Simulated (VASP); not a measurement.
# TiH (P6_3mc) in VASP: notebook

The runs below take TiH through relaxation of cell and atoms, with revPBE+D3(BJ).

Everything below comes from runs of VASP 6.6.1. Logs are shortened: lines on timing, memory, paths and dates and some standing lists are left out, and cuts for length are marked.

## Step 1: The cell of the first run

The structure is hexagonal, space group P6_3mc (No. 186). The conventional cell has a = 3.160 Å, b = 3.160 Å, c = 5.160 Å, α = 90.00°, β = 90.00°, γ = 120.00°. Ti (site symmetry 3m) has 4 H at 1.94 Å within 2.6 Å. Within 2.6 Å of H (site symmetry 3m) lie 4 Ti at 1.94 Å.

## Step 2: Relaxation of cell and atoms, revPBE+D3(BJ), target pressure 5 GPa, at which the enthalpy is minimised

INCAR

```
SYSTEM = TiH
ALGO = Normal
EDIFF = 1E-7
EDIFFG = -0.01
ENCUT = 500
GGA = RE
GGA_COMPAT = .FALSE.
IBRION = 2
ISIF = 3
ISMEAR = 1
IVDW = 12
LASPH = .TRUE.
LCHARG = .FALSE.
LREAL = .FALSE.
LWAVE = .FALSE.
NELM = 120
NELMIN = 4
NSW = 80
PREC = Accurate
PSTRESS = 50.0
SIGMA = 0.05
```

KPOINTS

```
k-points
0
G
  6 6 4
  0 0 0
```

POSCAR

```
TiH
1.0
    3.1600000000      0.0000000000      0.0000000000
   -1.5800000000      2.7366402760      0.0000000000
    0.0000000000      0.0000000000      5.1602800000
Ti H
2 2
Direct
    0.3333333333      0.6666666667      0.0000000000
    0.6666666667      0.3333333333      0.5000000000
    0.3333333333      0.6666666667      0.3750000000
    0.6666666667      0.3333333333      0.8750000000
```

Potentials or basis: VASP PAW PBE potentials, release 64 (Ti_sv, H).

Launch:

```sh
$ cat potpaw_PBE.64/Ti_sv/POTCAR potpaw_PBE.64/H/POTCAR > POTCAR
$ mpirun -np 1 vasp_std > vasp.out
```

OUTCAR:

```text
SYSTEM = TiH
   EDIFF = 1E-7
   EDIFFG = -0.01
   ENCUT = 500
   GGA = RE
   IBRION = 2
   ISIF = 3
   ISMEAR = 1
   IVDW = 12
   LASPH = .TRUE.
   LREAL = .FALSE.
   NELM = 120
   NELMIN = 4
   NSW = 80
   PREC = Accurate
   PSTRESS = 50.0
 IVDW          = 12

 ion  position               nearest neighbor table
   1  0.333  0.667  0.000-
   2  0.667  0.333  0.500-
   3  0.333  0.667  0.375-
   4  0.667  0.333  0.875-

  LATTYP: Found a hexagonal cell.
 ALAT       =     3.1600000000
 C/A-ratio  =     1.6330000000

  Lattice vectors:

 A1 = (   3.1600000000,   0.0000000000,   0.0000000000)
 A2 = (  -1.5800000000,   2.7366402760,   0.0000000000)
 A3 = (   0.0000000000,   0.0000000000,   5.1602800000)

Analysis of symmetry for initial positions (statically):
=====================================================================
 Subroutine PRICEL returns:
 Original cell was already a primitive cell.

 Routine SETGRP: Setting up the symmetry group for a
 hexagonal supercell.

 Subroutine GETGRP returns: Found 12 space group operations
 (whereof  6 operations were pure point group operations)
 out of a pool of 24 trial point group operations.

The static configuration has the point symmetry C_3v.
 The point group associated with its full space group is C_6v.

Analysis of symmetry for dynamics (positions and initial velocities):
=====================================================================
 Subroutine PRICEL returns:
 Original cell was already a primitive cell.

 Routine SETGRP: Setting up the symmetry group for a
 hexagonal supercell.

 Subroutine GETGRP returns: Found 12 space group operations
 (whereof  6 operations were pure point group operations)
 out of a pool of 24 trial point group operations.

The dynamic configuration has the point symmetry C_3v.
 The point group associated with its full space group is C_6v.

 Subroutine INISYM returns: Found 12 space group operations
 (whereof  6 operations are pure point group operations),
 and found     1 'primitive' translations

----------------------------------------------------------------------------------------

                                     Primitive cell

  volume of cell :      44.6250

  direct lattice vectors                    reciprocal lattice vectors
     3.160000000  0.000000000  0.000000000     0.316455696  0.182705781  0.000000000
    -1.580000000  2.736640276  0.000000000     0.000000000  0.365411563  0.000000000
     0.000000000  0.000000000  5.160280000     0.000000000  0.000000000  0.193787934

  length of vectors
     3.160000000  3.160000000  5.160280000     0.365411563  0.365411563  0.193787934
[... 68 lines left out ...]
   ions per type =               2   2
   NGX,Y,Z   is equivalent  to a cutoff of  12.63, 12.63, 12.89 a.u.
   NGXF,Y,Z  is equivalent  to a cutoff of  25.25, 25.25, 25.77 a.u.
 SYSTEM =  TiH
   PREC   = accura    normal or accurate (medium, high low for compatibility)
   ISTART =      0    job   : 0-new  1-cont  2-samecut
   ICHARG =      2    charge: 1-file 2-atom 10-const
   ISPIN  =      1    spin polarized calculation?
   LNONCOLLINEAR =      F non collinear calculations
   LSORBIT =      F    spin-orbit coupling
   LASPH  =      T    aspherical Exc in radial PAW
   ENCUT  =  500.0 eV  36.75 Ry    6.06 a.u.   5.76  5.76  9.41*2*pi/ulx,y,z
   NELM   =    120;   NELMIN=  4; NELMDL= -5     # of ELM steps
   EDIFF  = 0.1E-06   stopping-criterion for ELM
   LREAL  =      F    real-space projection
   EDIFFG = -.1E-01   stopping-criterion for IOM
   NSW    =     80    number of steps for IOM
   IBRION =      2    ionic relax: 0-MD 1-quasi-New 2-CG
   NFREE  =      1    steps in history (QN), initial steepest desc. (CG)
   ISIF   =      3    stress and relaxation
   ISYM   =      2    0-nonsym 1-usesym 2-fastsym
   POTIM  = 0.5000    time-step for ionic-motion
   TEBEG  =    0.0;   TEEND  =   0.0 temperature during run
   PSTRESS=   50.0 pullay stress
   NELECT =      26.0000    total number of electrons
   NUPDOWN=      -1.0000    fix difference up-down
   EMIN   =  10.00;   EMAX   =-10.00  energy-range for DOS
   EFERMI =   0.00;   METHOD = LEGACY
   ISMEAR =     1;   SIGMA  =   0.05  broadening in eV -4-tet -1-fermi 0-gaus
   EFERMI_NEDOS =   21; number of points for ismear=-14 and -15
   IALGO  =     38    algorithm
   IMIX   =      4    mixing-type and parameters
     AMIX     =   0.40;   BMIX     =  1.00
     AMIX_MAG =   1.60;   BMIX_MAG =  1.00
  volume/ion in A,a.u.               =      11.16        75.29
  Fermi-wavevector in a.u.,A,eV,Ry     =   1.367330  2.583879 25.437325  1.869591
  Thomas-Fermi vector in A             =   2.493392
   LORBIT       =      0    0 simple, 1 ext, 2 COOP (PROOUT), +10 PAW based schemes
   GGA     = RE    functional components
   LHFCALC =     F    Hartree Fock is set to
   AEXX    =    0.0000 exact exchange contribution
   IVDW    =    12    specifies the selected vdW correction
   LEPSILON=     F    determine dielectric tensor
   LRPA    =     F    only Hartree local field effects (RPA)
 conjugate gradient relaxation of ions
 non-spin polarized calculation
 Methfessel and Paxton  Order N= 1 SIGMA  =   0.05
  energy-cutoff  :      500.00
  volume of cell :       44.62
 maximum number of plane-waves:      1170
 NGX is ok and might be reduce to    24
   NGX = 11   NGY = 11   NGZ = 19

--------------------------------------- Ionic step        1  -------------------------------------------

 number of electron      26.0000019 magnetization

 Free energy of the ion-electron system (eV)
  ---------------------------------------------------
  ext. energy  EPLUGINS =         0.00000000
  ---------------------------------------------------
  free energy    TOTEN  =       -22.66192499 eV

  energy without entropy =      -22.66129048  energy(sigma->0) =      -22.66171349

------------------------ aborting loop because EDIFF is reached ----------------------------------------

 Edisp (eV)   -2.35560

 E8    (eV) :    -1.6285
[... 119 lines left out ...]
  energy  without entropy=      -25.4182218793  energy(sigma->0) =      -25.41801287

  enthalpy is  TOTEN    =       -24.2805903865 eV   P V=        1.1373179763

[... ionic steps 4 to 8 ...]

--------------------------------------- Ionic step        9  -------------------------------------------

 number of electron      25.9999995 magnetization

------------------------ aborting loop because EDIFF is reached ----------------------------------------
[... 83 lines left out ...]
--------------------------------------- Ionic step       11  -------------------------------------------

 number of electron      25.9999996 magnetization

 Free energy of the ion-electron system (eV)
  ---------------------------------------------------
  ext. energy  EPLUGINS =         0.00000000
  ---------------------------------------------------
  free energy    TOTEN  =       -22.50850841 eV

  energy without entropy =      -22.50645463  energy(sigma->0) =      -22.50782382

 E-fermi :   8.5855     XC(G=0): -11.7562

 val. band max:        8.5705958119   @ k =   0.5000   0.0000   0.0000
 cond. band min:       8.6141829002   @ k =   0.1667   0.0000   0.2500
 fundamental gap:      0.0435870883
 Fermi energy:         8.5854738481

 k-point     1 :       0.0000    0.0000    0.0000
  band No.  band energies     occupation
      1     -48.3142      2.00000
      2     -48.2161      2.00000
      3     -24.7469      2.00000
      4     -24.2886      2.00000
      5     -24.2886      2.00000
      6     -24.2202      2.00000
[... 448 lines left out ...]
  energy  without entropy=      -25.4218037041  energy(sigma->0) =      -25.42317289

  enthalpy is  TOTEN    =       -24.2847205747 eV   P V=        1.1391369087

 reached required accuracy - stopping structural energy minimisation
```

It took 74 s on 1 thread of AMD EPYC 9R45 (Zen 5), shared host; peak memory 0.15 GiB.

What came out:

```yaml
Free_energy: -25.4239 eV
Relaxed_volume: 9.13 Å³/atom
Relaxed_cell: a = 2.929 Å, b = 2.929 Å, c = 4.913 Å, α = 90.00°, β = 90.00°, γ = 120.00°
Space_group_after_relaxing_to_0.05_Å: P6_3mc (No. 186)
Energy_change_on_relaxing_the_enthalpy_is_what_falls: -101.6 meV/atom
Ionic_steps: 11
Pressure_after_relaxing: 5.0 GPa
Largest_force_after_relaxing: 0.007 eV/Å
Band_gap_on_the_k_mesh: zero (band 13 reaches 9.07 eV, above the bottom of band 14 at 7.58 eV)
Dispersion_energy_per_atom: -0.729 eV
```

Forces on the atoms (eV/Å):
```
Ti   0.000  0.000 -0.007
Ti   0.000  0.000 -0.007
H    0.000  0.000  0.007
H    0.000  0.000  0.007
```

The path:
```csv
step,energy change (eV),largest force (eV/Å),pressure (GPa),volume (Å³)
1,0.0000,0.0527,-16.89,44.62
2,-0.3566,0.0864,9.62,35.48
3,-0.4004,0.0802,5.17,36.44
4,-0.4050,0.0793,4.53,36.60
5,-0.4063,0.0506,4.52,36.60
6,-0.4082,0.0322,4.57,36.59
7,-0.4052,0.0132,5.11,36.47
8,-0.4049,0.0160,5.15,36.46
9,-0.4058,0.0138,5.04,36.49
10,-0.4071,0.0104,4.87,36.53
11,-0.4063,0.0065,4.98,36.50
```

Final structure:
```yaml
crystal:
  lattice:
    - [2.92909, 0.00000, 0.00000]
    - [-1.46454, 2.53667, 0.00000]
    - [0.00000, 0.00000, 4.91270]
  atoms:
    - { symbol: Ti, position: [0.33333, 0.66667, 0.00410] }
    - { symbol: Ti, position: [0.66667, 0.33333, 0.50410] }
    - { symbol: H, position: [0.33333, 0.66667, 0.37090] }
    - { symbol: H, position: [0.66667, 0.33333, 0.87090] }
```

Caveat: the k points lie up to 0.41 Å⁻¹ apart in the final cell; the cell is relaxed towards a set pressure, so the enthalpy falls and the energy may rise; the volume moved by over 15 % at a fixed basis, so the end points are rough; the PAW data sets were made with another functional, which shifts forces and pressure a little; pairwise dispersion overbinds metals, which lowers pressure and volume.

## Step 3: Relaxation of cell and atoms, revPBE+D3(BJ), target pressure 10 GPa, at which the enthalpy is minimised

INCAR

```
ALGO = Normal ; EDIFF = 1E-7
EDIFFG = -0.01 ; ENCUT = 500
GGA = RE ; GGA_COMPAT = F
IBRION = 2 ; ISIF = 3
ISMEAR = 1 ; IVDW = 12
LASPH = T ; LCHARG = F
LREAL = F ; LWAVE = F
NELM = 120 ; NELMIN = 4
NSW = 80 ; PREC = Accurate
PSTRESS = 100.0 ; SIGMA = 0.05
```

KPOINTS

```
k-points
0
Gamma
  6 6 4
```

POSCAR is that of step 2.

Potentials or basis: VASP PAW PBE potentials, release 64 (Ti_sv, H).

Launch:

```sh
$ cat potpaw_PBE.64/Ti_sv/POTCAR potpaw_PBE.64/H/POTCAR > POTCAR
$ mpirun -np 1 vasp_std > vasp.out
```

Run time: 74 s. Hardware: 1 thread of AMD EPYC 9R45 (Zen 5), shared host; peak memory 0.15 GiB.

The run converged. Its results:

| Property | Result |
| --- | --- |
| Free energy | -25.3742 eV |
| Relaxed volume | 8.86 Å³/atom |
| Relaxed cell | a = 2.901 Å, b = 2.901 Å, c = 4.859 Å, α = 90.00°, β = 90.00°, γ = 120.00° |
| Space group after relaxing (to 0.05 Å) | P6_3mc (No. 186) |
| Energy change on relaxing (the enthalpy is what falls) | -89.2 meV/atom |
| Ionic steps | 12 |
| Pressure after relaxing | 9.9 GPa |
| Band gap on the k mesh | zero (band 13 reaches 9.39 eV, above the bottom of band 14 at 7.87 eV) |
| Dispersion energy per atom | -0.752 eV |

The path:
| step | energy change (eV) | largest force (eV/Å) | pressure (GPa) | volume (Å³) |
| --- | --- | --- | --- | --- |
| 1 | 0.0000 | 0.0527 | -16.89 | 44.62 |
| 2 | -0.1825 | 0.0870 | 20.22 | 33.59 |
| 3 | -0.3487 | 0.0772 | 10.23 | 35.36 |
| 4 | -0.3591 | 0.0764 | 9.40 | 35.53 |
| 5 | -0.3604 | 0.0489 | 9.39 | 35.53 |
| 6 | -0.3620 | 0.0316 | 9.44 | 35.53 |
| 7 | -0.3536 | 0.0171 | 10.17 | 35.38 |
| 8 | -0.3537 | 0.0165 | 10.17 | 35.38 |
| 9 | -0.3539 | 0.0156 | 10.17 | 35.39 |
| 10 | -0.3555 | 0.0157 | 10.03 | 35.41 |
| 11 | -0.3575 | 0.0158 | 9.87 | 35.44 |
| 12 | -0.3566 | 0.0011 | 9.95 | 35.43 |

Final structure:
```
Ti H
1.0
     2.90147    0.00000    0.00000
    -1.45073    2.51274    0.00000
     0.00000    0.00000    4.85916
Ti H
2 2
Cartesian
  0.0000 1.6752 0.0183
  1.4507 0.8376 2.4479
  0.0000 1.6752 1.8039
  1.4507 0.8376 4.2335
```

Levels at points of the mesh, in eV from the Fermi level:
```tsv
k point	band 10	band 11	band 12	band 13	band 14	band 15	band 16	band 17
(0.00, 0.00, 0.00)	-6.75	-1.14	0.23	0.49	0.49	0.89	0.89	1.76
(0.50, 0.00, 0.00)	-5.93	-2.21	-1.97	0.00	0.53	0.62	3.32	3.47
(0.00, 0.00, 0.50)	-7.97	-1.15	-1.15	0.47	0.47	0.47	0.47	2.73
(0.50, 0.00, 0.50)	-6.20	-2.25	-2.25	0.22	0.22	1.70	1.70	3.47
```

Caveat: the k points lie up to 0.42 Å⁻¹ apart in the final cell; the cell is relaxed towards a set pressure, so the enthalpy falls and the energy may rise; the volume moved by over 15 % at a fixed basis, so the end points are rough; the PAW data sets were made with another functional, which shifts forces and pressure a little; pairwise dispersion overbinds metals, which lowers pressure and volume.

## Step 4: Relaxation of cell and atoms, revPBE+D3(BJ), target pressure 20 GPa, at which the enthalpy is minimised

INCAR

```
SYSTEM = TiH
PREC = Accurate
ENCUT = 500
EDIFF = 1E-7
ISMEAR = 1
SIGMA = 0.05
LREAL = .FALSE.
LASPH = .TRUE.
NELM = 120
ALGO = Normal
ISIF = 3
LWAVE = .FALSE.
LCHARG = .FALSE.
GGA = RE
IVDW = 12
IBRION = 2
NSW = 80
EDIFFG = -0.01
PSTRESS = 200.0
GGA_COMPAT = .FALSE.
NELMIN = 4
```

KPOINTS

```
Automatic mesh
0
G
  6 6 4
  0 0 0
```

POSCAR is that of step 3.

Launch:

```sh
$ cat potpaw_PBE.64/Ti_sv/POTCAR potpaw_PBE.64/H/POTCAR > POTCAR
$ mpirun -np 1 vasp_std > vasp.out
```

Run time: 76 s. Hardware: 1 thread of AMD EPYC 9R45 (Zen 5), shared host; peak memory 0.16 GiB.

The run converged. Its results:

```yaml
Free_energy: -25.2064 eV
Relaxed_volume: 8.40 Å³/atom
Relaxed_cell: a = 2.851 Å, b = 2.851 Å, c = 4.776 Å, α = 90.00°, β = 90.00°, γ = 120.00°
Space_group_after_relaxing_to_0.05_Å: P6_3mc (No. 186)
Energy_change_on_relaxing_the_enthalpy_is_what_falls: -47.2 meV/atom
Ionic_steps: 10
Pressure_after_relaxing: 20.0 GPa
Band_gap_on_the_k_mesh: zero (band 13 reaches 9.99 eV, above the bottom of band 14 at 8.41 eV)
Dispersion_energy_per_atom: -0.795 eV
```

Stress tensor (GPa, compression positive):
```
19.99  0.00  0.00
 0.00 19.99  0.00
 0.00  0.00 20.10
```

Step by step:
```tsv
step	energy change (eV)	largest force (eV/Å)	pressure (GPa)	volume (Å³)
1	0.0000	0.0527	-16.89	44.62
2	0.5659	0.0865	48.86	30.00
3	-0.1847	0.0703	20.09	33.61
4	-0.2090	0.0697	18.86	33.81
5	-0.2098	0.0533	18.88	33.81
6	-0.2106	0.0021	18.94	33.79
7	-0.2034	0.1369	19.12	33.76
8	-0.2099	0.0351	18.98	33.78
9	-0.1706	0.0285	20.92	33.47
10	-0.1889	0.0002	20.03	33.61
```

Final structure:
```cif
data_structure
_symmetry_space_group_name_H-M 'P 1'
_symmetry_Int_Tables_number 1
_cell_length_a 2.8506
_cell_length_b 2.8506
_cell_length_c 4.7760
_cell_angle_alpha 90.000
_cell_angle_beta 90.000
_cell_angle_gamma 120.000
_cell_volume 33.61
loop_
_atom_site_label
_atom_site_type_symbol
_atom_site_fract_x
_atom_site_fract_y
_atom_site_fract_z
_atom_site_occupancy
Ti1 Ti 0.33333 0.66667 0.00377 1
Ti2 Ti 0.66667 0.33333 0.50377 1
H1 H 0.33333 0.66667 0.37123 1
H2 H 0.66667 0.33333 0.87123 1
```

Levels at points of the mesh, in eV from the Fermi level:
```csv
k point,band 9,band 10,band 11,band 12,band 13,band 14,band 15,band 16
"(0.00, 0.00, 0.00)",-9.55,-6.91,-1.08,0.23,0.50,0.50,0.94,0.94
"(0.50, 0.00, 0.00)",-6.86,-6.08,-2.36,-2.03,0.03,0.55,0.66,3.55
"(0.00, 0.00, 0.50)",-8.10,-8.10,-1.21,-1.21,0.49,0.49,0.49,0.49
"(0.50, 0.00, 0.50)",-6.34,-6.34,-2.36,-2.36,0.28,0.28,1.80,1.80
```

Caveat: the k points lie up to 0.42 Å⁻¹ apart in the final cell; the cell is relaxed towards a set pressure, so the enthalpy falls and the energy may rise; the volume moved by over 15 % at a fixed basis, so the end points are rough; the PAW data sets were made with another functional, which shifts forces and pressure a little; pairwise dispersion overbinds metals, which lowers pressure and volume.

## Step 5: Overview

| cell | gap on the mesh (eV) | pressure (GPa) |
| --- | --- | --- |
| relaxed to 5 GPa | none | 5.0 |
| relaxed to 10 GPa | none | 9.9 |
| relaxed to 20 GPa | none | 20.0 |

Alike in all rows: task relaxation of cell and atoms; level revPBE+D3(BJ); potentials or basis VASP PAW PBE potentials, release 64 (Ti_sv, H); no spin polarisation; k mesh 6 × 6 × 4; cutoff (eV) 500; smearing methfessel-paxton 0.05 eV.

Caveats: all runs use coarse meshes; the cell is relaxed towards a set pressure, so the enthalpy falls and the energy may rise; the volume moved by over 15 % at a fixed basis, so the end points are rough; the PAW data sets were made with another functional, which shifts forces and pressure a little; pairwise dispersion overbinds metals, which lowers pressure and volume.

Absolute energies hang on the potentials; compare differences alone.
